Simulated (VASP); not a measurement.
# CuO (Cccm) in VASP: single point with PBE

Aim: the single point of CuO with PBE.

Program: VASP 6.6.1. These are calculated values, not measurements. Logs are shortened: lines on timing, memory, paths and dates and some standing lists are left out, and cuts for length are marked.

## Step 1: The cell of the first run

It takes space group Cccm (No. 66, orthorhombic). The conventional cell has a = 3.982 Å, b = 4.307 Å, c = 5.156 Å, α = 90.00°, β = 90.00°, γ = 90.00°. Within 2.6 Å of Cu (site symmetry 2/m) lie 4 O at 1.95 Å. O (site symmetry 222) has 4 Cu at 1.95 Å and 2 O at 2.58 Å within 2.6 Å.

## Step 2: Single point, PBE

File INCAR:

```
PREC     = Accurate       # precision mode
ENCUT    = 520            # plane-wave cutoff, eV
EDIFF    = 1E-6           # SCF threshold, eV
ISMEAR   = 0              # smearing method
SIGMA    = 0.05           # smearing width, eV
LREAL    = Auto         
LASPH    = True           # aspherical terms in the spheres
NELM     = 100            # most SCF steps
ALGO     = Normal         # electronic algorithm
ISIF     = 2              # what is computed and relaxed
LWAVE    = False          # write WAVECAR
LCHARG   = False          # write CHGCAR
GGA      = PE             # functional
NBANDS   = 310            # bands
LUSENCCL = False
```

File KPOINTS:

```
regular mesh
0
Gamma
  2 2 2
```

File POSCAR:

```
CuO
1.0
   -7.9638720000      0.0000000000      0.0000000000
    0.0000000000     -8.6142000000      0.0000000000
    3.9819360000      4.3071000000     10.3118560000
Cu O
32 32
Direct
    0.8750000000      0.3750000000      0.5000000000
    0.6250000000      0.1250000000      0.5000000000
    0.8750000000      0.3750000000      0.0000000000
    0.6250000000      0.1250000000      0.0000000000
    0.8750000000      0.8750000000      0.0000000000
    0.3750000000      0.3750000000      0.5000000000
    0.6250000000      0.6250000000      0.0000000000
    0.8750000000      0.8750000000      0.5000000000
    0.1250000000      0.1250000000      0.5000000000
    0.3750000000      0.3750000000      0.0000000000
    0.6250000000      0.6250000000      0.5000000000
    0.1250000000      0.1250000000      0.0000000000
    0.3750000000      0.8750000000      0.0000000000
    0.1250000000      0.6250000000      0.0000000000
    0.3750000000      0.8750000000      0.5000000000
    0.1250000000      0.6250000000      0.5000000000
    0.0000000000      0.2500000000      0.2500000000
    0.7500000000      0.0000000000      0.2500000000
    0.0000000000      0.2500000000      0.7500000000
    0.7500000000      0.0000000000      0.7500000000
    0.0000000000      0.7500000000      0.7500000000
    0.5000000000      0.2500000000      0.2500000000
    0.7500000000      0.5000000000      0.7500000000
    0.0000000000      0.7500000000      0.2500000000
    0.2500000000      0.0000000000      0.2500000000
    0.5000000000      0.2500000000      0.7500000000
    0.7500000000      0.5000000000      0.2500000000
    0.2500000000      0.0000000000      0.7500000000
    0.5000000000      0.7500000000      0.7500000000
    0.2500000000      0.5000000000      0.7500000000
    0.5000000000      0.7500000000      0.2500000000
    0.2500000000      0.5000000000      0.2500000000
    0.8125000000      0.0625000000      0.1250000000
    0.8125000000      0.0625000000      0.6250000000
    0.8125000000      0.5625000000      0.6250000000
    0.3125000000      0.0625000000      0.1250000000
    0.5625000000      0.3125000000      0.6250000000
    0.8125000000      0.5625000000      0.1250000000
    0.3125000000      0.0625000000      0.6250000000
    0.5625000000      0.3125000000      0.1250000000
    0.3125000000      0.5625000000      0.6250000000
    0.5625000000      0.8125000000      0.1250000000
    0.0625000000      0.3125000000      0.6250000000
    0.3125000000      0.5625000000      0.1250000000
    0.5625000000      0.8125000000      0.6250000000
    0.0625000000      0.3125000000      0.1250000000
    0.0625000000      0.8125000000      0.1250000000
    0.0625000000      0.8125000000      0.6250000000
    0.9375000000      0.1875000000      0.3750000000
    0.9375000000      0.1875000000      0.8750000000
    0.9375000000      0.6875000000      0.8750000000
    0.4375000000      0.1875000000      0.3750000000
    0.6875000000      0.4375000000      0.8750000000
    0.9375000000      0.6875000000      0.3750000000
    0.4375000000      0.1875000000      0.8750000000
    0.6875000000      0.4375000000      0.3750000000
    0.4375000000      0.6875000000      0.8750000000
    0.6875000000      0.9375000000      0.3750000000
    0.1875000000      0.4375000000      0.8750000000
    0.4375000000      0.6875000000      0.3750000000
    0.6875000000      0.9375000000      0.8750000000
    0.1875000000      0.4375000000      0.3750000000
    0.1875000000      0.9375000000      0.3750000000
    0.1875000000      0.9375000000      0.8750000000
```

Potentials or basis: VASP PAW PBE potentials, release 64 (Cu, O).

Started as:

```console
cat potpaw_PBE.64/Cu/POTCAR potpaw_PBE.64/O/POTCAR > POTCAR
mpirun -np 1 vasp_std > vasp.out
```

OUTCAR:

```text
PREC = Accurate
   ENCUT = 520
   EDIFF = 1E-6
   ISMEAR = 0
   LREAL = Auto
   LASPH = True
   NELM = 100
   ISIF = 2
   GGA = PE

 ion  position               nearest neighbor table
   1  0.875  0.375  0.500-  43 1.95  56 1.95  49 1.95  35 1.95
   2  0.625  0.125  0.500-  34 1.95  52 1.95  37 1.95  58 1.95
   3  0.875  0.375  0.000-  46 1.95  53 1.95  50 1.95  38 1.95
   4  0.625  0.125  0.000-  33 1.95  55 1.95  40 1.95  61 1.95
   5  0.875  0.875  0.000-  47 1.95  61 1.95  51 1.95  33 1.95
   6  0.375  0.375  0.500-  37 1.95  62 1.95  52 1.95  41 1.95
[... 56 lines left out ...]
  63  0.188  0.938  0.375-  15 1.95  24 1.95   9 1.95  25 1.95
  64  0.188  0.938  0.875-  13 1.95  21 1.95  12 1.95  28 1.95

  LATTYP: Found a body centered orthorhombic cell.
 ALAT       =     7.9638720000
 B/A-ratio  =     1.0816597755
 C/A-ratio  =     2.5896588996

  Lattice vectors:

 A1 = (  -3.9819360000,  -4.3071000000, -10.3118560000)
 A2 = (   3.9819360000,   4.3071000000, -10.3118560000)
 A3 = (   3.9819360000,  -4.3071000000,  10.3118560000)

Analysis of symmetry for initial positions (statically):
=====================================================================
 Subroutine PRICEL returns following result:

  LATTYP: Found a base centered orthorhombic cell.
 ALAT       =     3.9819360000
 B/A-ratio  =     1.0816597755
 C/A-ratio  =     1.2948294498

  Lattice vectors:

 A1 = (  -1.9909680000,   2.1535500000,   0.0000000000)
 A2 = (  -1.9909680000,  -2.1535500000,   0.0000000000)
 A3 = (   0.0000000000,   0.0000000000,   5.1559280000)

  16 primitive cells build up your supercell.

 Routine SETGRP: Setting up the symmetry group for a
 body centered orthorhombic supercell.

 Subroutine GETGRP returns: Found  8 space group operations
 (whereof  4 operations were pure point group operations)
 out of a pool of  8 trial point group operations.

The static configuration has the point symmetry C_2h.
 The point group associated with its full space group is D_2h.

Analysis of symmetry for dynamics (positions and initial velocities):
=====================================================================
 Subroutine PRICEL returns following result:

  LATTYP: Found a base centered orthorhombic cell.
 ALAT       =     3.9819360000
 B/A-ratio  =     1.0816597755
 C/A-ratio  =     1.2948294498

  Lattice vectors:

 A1 = (  -1.9909680000,   2.1535500000,   0.0000000000)
 A2 = (  -1.9909680000,  -2.1535500000,   0.0000000000)
 A3 = (   0.0000000000,   0.0000000000,   5.1559280000)

  16 primitive cells build up your supercell.

 Routine SETGRP: Setting up the symmetry group for a
 body centered orthorhombic supercell.

 Subroutine GETGRP returns: Found  8 space group operations
 (whereof  4 operations were pure point group operations)
 out of a pool of  8 trial point group operations.

The dynamic configuration has the point symmetry C_2h.
 The point group associated with its full space group is D_2h.

 Subroutine INISYM returns: Found  8 space group operations
 (whereof  4 operations are pure point group operations),
 and found    16 'primitive' translations

----------------------------------------------------------------------------------------

                                     Primitive cell

  volume of cell :      44.2136

  direct lattice vectors                    reciprocal lattice vectors
    -1.990968000  2.153550000  0.000000000    -0.251134122  0.232174781  0.000000000
    -1.990968000 -2.153550000  0.000000000    -0.251134122 -0.232174781  0.000000000
     0.000000000  0.000000000  5.155928000     0.000000000  0.000000000  0.193951506

  length of vectors
     2.932870809  2.932870809  5.155928000     0.342013854  0.342013854  0.193951506

  position of ions in fractional coordinates (direct lattice)
     0.000000000  0.500000000  0.000000000
     0.500000000  1.000000000  0.500000000
     0.500000000  0.500000000  0.250000000
     0.500000000  0.500000000  0.750000000

  ion indices of the primitive-cell ions
   primitive index   ion index
                 1           1
                 2          17
                 3          43
                 4          49

----------------------------------------------------------------------------------------

 KPOINTS: regular mesh

Automatic generation of k-mesh.
 Grid dimensions read from file:
 generate k-points for:    2    2    2

 Generating k-lattice:

  Cartesian coordinates                     Fractional coordinates (reciprocal lattice)
    -0.062783530  0.000000000  0.024243938     0.500000000  0.000000000  0.000000000
     0.000000000 -0.058043695  0.024243938     0.000000000  0.500000000  0.000000000
     0.000000000  0.000000000  0.048487876     0.000000000  0.000000000  0.500000000

  Length of vectors
     0.067301859  0.062903411  0.048487876

  Shift w.r.t. Gamma in fractional coordinates (k-lattice)
     0.000000000  0.000000000  0.000000000

 Subroutine IBZKPT returns following result:
 ===========================================

 Found      5 irreducible k-points:

 Following reciprocal coordinates:
            Coordinates               Weight
  0.000000  0.000000  0.000000      1.000000
  0.500000  0.000000  0.000000      2.000000
  0.000000  0.500000  0.000000      2.000000
  0.500000  0.500000  0.000000      2.000000
  0.000000  0.000000  0.500000      1.000000
   k-points           NKPTS =      5   k-points in BZ     NKDIM =      5   number of bands    NBANDS=    310
   number of dos      NEDOS =    301   number of ions     NIONS =     64
   total plane-waves  NPLWV = 345600
   dimension x,y,z NGX =    60 NGY =   64 NGZ =   90
   dimension x,y,z NGXF=   120 NGYF=  128 NGZF=  180
   ions per type =              32  32
   NGX,Y,Z   is equivalent  to a cutoff of  12.53, 12.35, 12.61 a.u.
   NGXF,Y,Z  is equivalent  to a cutoff of  25.05, 24.70, 25.22 a.u.
 SYSTEM =  unknown system
   PREC   = accura    normal or accurate (medium, high low for compatibility)
   ISTART =      0    job   : 0-new  1-cont  2-samecut
   ICHARG =      2    charge: 1-file 2-atom 10-const
   ISPIN  =      1    spin polarized calculation?
   LNONCOLLINEAR =      F non collinear calculations
   LSORBIT =      F    spin-orbit coupling
   LASPH  =      T    aspherical Exc in radial PAW
   ENCUT  =  520.0 eV  38.22 Ry    6.18 a.u.  14.81 16.02 22.06*2*pi/ulx,y,z
   NELM   =    100;   NELMIN=  2; NELMDL= -5     # of ELM steps
   EDIFF  = 0.1E-05   stopping-criterion for ELM
   LREAL  =      T    real-space projection
   EDIFFG = 0.1E-04   stopping-criterion for IOM
   NSW    =      0    number of steps for IOM
[... 5 lines left out ...]
   TEBEG  =    0.0;   TEEND  =   0.0 temperature during run
   PSTRESS=    0.0 pullay stress
   NELECT =     544.0000    total number of electrons
   NUPDOWN=      -1.0000    fix difference up-down
   EMIN   =  10.00;   EMAX   =-10.00  energy-range for DOS
   EFERMI =   0.00;   METHOD = LEGACY
   ISMEAR =     0;   SIGMA  =   0.05  broadening in eV -4-tet -1-fermi 0-gaus
   EFERMI_NEDOS =   21; number of points for ismear=-14 and -15
   IALGO  =     38    algorithm
   IMIX   =      4    mixing-type and parameters
     AMIX     =   0.40;   BMIX     =  1.00
     AMIX_MAG =   1.60;   BMIX_MAG =  1.00
  volume/ion in A,a.u.               =      11.05        74.59
  Fermi-wavevector in a.u.,A,eV,Ry     =   1.499854  2.834314 30.607167  2.249563
  Thomas-Fermi vector in A             =   2.611430
   LORBIT       =      0    0 simple, 1 ext, 2 COOP (PROOUT), +10 PAW based schemes
   GGA     = PE    functional components
   LHFCALC =     F    Hartree Fock is set to
   AEXX    =    0.0000 exact exchange contribution
   IVDW    =     0    specifies the selected vdW correction
   LEPSILON=     F    determine dielectric tensor
   LRPA    =     F    only Hartree local field effects (RPA)
 non-spin polarized calculation
 Gauss-broadening in eV      SIGMA  =   0.05
  energy-cutoff  :      520.00
  volume of cell :      707.42
 maximum number of plane-waves:     19054
 NGX is ok and might be reduce to    60

 number of electron     544.0000354 magnetization

 Free energy of the ion-electron system (eV)
  ---------------------------------------------------
  ext. energy  EPLUGINS =         0.00000000
  ---------------------------------------------------
  free energy    TOTEN  =      -315.62863003 eV

  energy without entropy =     -315.57768491  energy(sigma->0) =     -315.60315747

 E-fermi :   4.8914     XC(G=0): -11.3344

 val. band max:        4.8824420122   @ k =   0.5000   0.0000   0.0000
 cond. band min:       4.8916939036   @ k =   0.5000   0.0000   0.0000
 fundamental gap:      0.0092518915
 Fermi energy:         4.8914200599

 k-point     1 :       0.0000    0.0000    0.0000
  band No.  band energies     occupation
      1     -14.8791      2.00000
      2     -14.2938      2.00000
      3     -14.2938      2.00000
      4     -14.2811      2.00000
      5     -14.2811      2.00000
      6     -14.2190      2.00000
[... 1424 lines left out ...]
    283       5.4823      0.00000
    284       5.4823      0.00000
 [bands above 284 left out]

------------------------ aborting loop because EDIFF is reached ----------------------------------------

  FORCE on cell =-STRESS in cart. coord.  units (eV):
  Direction    XX          YY          ZZ          XY          YZ          ZX
  --------------------------------------------------------------------------------------
  -------------------------------------------------------------------------------------
  Total       11.0169890      6.2996638      9.0424389      0.0000000      0.0000000      0.0000000
  in kB       24.9515446     14.2676319     20.4795355      0.0000000      0.0000000      0.0000000
  external PRESSURE =      19.8995707 kB  Pullay stress =       0.0000000 kB

 VOLUME and BASIS-vectors are now :
 -----------------------------------------------------------------------------
  energy-cutoff  :      520.00
  volume of cell :      707.42
      direct lattice vectors                 reciprocal lattice vectors
    -7.963872000  0.000000000  0.000000000    -0.125567061  0.000000000  0.048487876
     0.000000000 -8.614200000  0.000000000     0.000000000 -0.116087391  0.048487876
     3.981936000  4.307100000 10.311856000     0.000000000  0.000000000  0.096975753

 POSITION                                       TOTAL-FORCE (eV/Angst)
 -----------------------------------------------------------------------------------
     -4.97742     -1.07678      5.15593         0.000000      0.000000      0.000000
     -2.98645      1.07678      5.15593         0.000000      0.000000      0.000000
     -6.96839     -3.23033      0.00000         0.000000      0.000000      0.000000
     -4.97742     -1.07678      0.00000         0.000000      0.000000      0.000000
     -6.96839     -7.53743      0.00000         0.000000      0.000000      0.000000
     -0.99548     -1.07678      5.15593         0.000000      0.000000      0.000000
[... 56 lines left out ...]
      0.00000     -6.46065      3.86695        -0.000000     -0.000000      0.000000
      1.99097     -4.30710      9.02287        -0.000000     -0.000000      0.000000
 -----------------------------------------------------------------------------------
    total drift:                                0.000000     -0.000000      0.000000

  FREE ENERGIE OF THE ION-ELECTRON SYSTEM (eV)
  ---------------------------------------------------
  free  energy   TOTEN  =      -315.6286300310 eV

  energy  without entropy=     -315.5776849149  energy(sigma->0) =     -315.60315747
```

Wall time 6.9 min (1 × NVIDIA H100 80GB with 1 thread of AMD EPYC 7R13 (Zen 3), shared host); peak memory 2 GiB.

What came out:

| Property | Result |
| --- | --- |
| Free energy | -315.6286 eV |
| Pressure | 2.0 GPa |
| Band gap on the k mesh | zero (bands 272 and 273 overlap by 0.16 eV) |

Levels at points of the mesh, in eV from the Fermi level:
```tsv
k point	band 269	band 270	band 271	band 272	band 273	band 274	band 275	band 276
(0.00, 0.00, 0.00)	-0.15	0.13	0.13	0.13	0.13	0.13	0.13	0.20
(0.50, 0.00, 0.00)	-0.16	-0.16	-0.01	-0.01	0.00	0.00	0.13	0.13
(0.00, 0.50, 0.00)	-0.11	-0.11	-0.08	-0.08	-0.03	-0.03	0.28	0.28
(0.50, 0.50, 0.00)	-0.27	-0.27	-0.13	-0.13	0.16	0.16	0.42	0.42
(0.00, 0.00, 0.50)	-0.44	-0.44	0.01	0.01	0.01	0.01	0.36	0.36
```

Caveat: the k points lie up to 0.42 Å⁻¹ apart; semilocal functionals underestimate gaps, and a narrow one can read as zero; semilocal functionals often make such compounds metallic where correlation or magnetic order opens a gap, which also shifts bond lengths. With open d or f shells a metallic result of PBE can be an artefact of self-interaction; +U or a hybrid may open a gap.
